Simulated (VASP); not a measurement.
The system is NaH.

```
CELL_PARAMETERS angstrom
0.00000 2.45616 2.45616
2.45616 0.00000 2.45616
2.45616 2.45616 0.00000
ATOMIC_POSITIONS crystal
Na 0.00000 0.00000 0.00000
H 0.50000 0.50000 0.50000
```

| Quantity | Value |
| --- | --- |
| Program | VASP 6.6.1 |
| Task | relaxation of cell and atoms |
| Functional | PBE |
| Potentials or basis | VASP PAW PBE potentials, release 64 (Na_pv, H) |
| Cutoff | 690 eV |
| k mesh | 10 × 10 × 10 |
| Occupations | gaussian, width 0.03 eV |
| Spin | no spin polarisation |

At the start: pressure -1.0 GPa; volume 14.82 Å³/atom.

Problem. How do energy, volume and symmetry change on relaxing?

Solution. Over 6 steps the energy falls by 2.3 meV/atom and the volume is 14.11 Å³/atom (-4.8 %); space group Fm-3m (No. 225, to 0.1 Å) before and after.

The path:
```tsv
step	energy change (eV)	largest force (eV/Å)	pressure (GPa)	volume (Å³)
1	0.0000	0.0000	-1.04	29.63
2	-0.0023	0.0000	-0.76	29.23
3	-0.0047	0.0000	-0.13	28.38
4	-0.0048	0.0000	0.01	28.22
5	-0.0046	0.0000	0.00	28.22
6	-0.0046	0.0000	0.00	28.22
```

Final structure:
```
Na H
1.0
     0.00000    2.41635    2.41635
     2.41635    0.00000    2.41635
     2.41635    2.41635    0.00000
Na H
1 1
Direct
  0.00000 0.00000 0.00000
  0.50000 0.50000 0.50000
```

Where two steps share one volume, the run began anew on that cell with a basis built for it.

Timing: the PBE cell relaxation behind this (2 atoms in its input) took 67 s (wall time) on one MPI rank of AMD EPYC 9R14 (Zen 4). The command was `mpirun -np 1 vasp_std > vasp.out`. The host was shared, so the time is rough.
